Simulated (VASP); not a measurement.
Ni:

```
Ni
1.0
     0.00000    1.75961    1.75961
     1.75961    0.00000    1.75961
     1.75961    1.75961    0.00000
Ni
1
Direct
  0.00000 0.00000 0.00000
```

Program: VASP 6.6.1. Alike in all runs: spin collinear, ferromagnetic start; cell as given; k mesh 18 × 18 × 18; cutoff (eV) 520; smearing fermi-dirac 0.08 eV.

Q: Order these runs on this cell by their pressure, lowest first.
A. level PBEsol; potentials or basis VASP PAW PBE potentials, release 64 (Ni)
B. level PBE; potentials or basis VASP PAW PBE potentials, release 64 (Ni)
C. level r2SCAN; potentials or basis VASP PAW PBE potentials, release 64 (Ni)
D. level LDA; potentials or basis VASP PAW LDA potentials, release 64 (Ni)

A: D (-16.9 GPa), A (-9.6 GPa), C (-6.5 GPa), B (0.0 GPa).

Caveats: the cell stands under tension (at least some runs); the PAW data sets were made with another functional, which shifts forces and pressure a little (at least some runs).

Cost: 4 timed runs behind this took 88 s to 5.3 min of wall time each, on one MPI rank of Intel Xeon Platinum 8259CL (Skylake/Cascade Lake). For example: PBE single point, 88 s. Launch command: `mpirun -np 1 vasp_std > vasp.out`. The hosts were shared, so the times are rough.
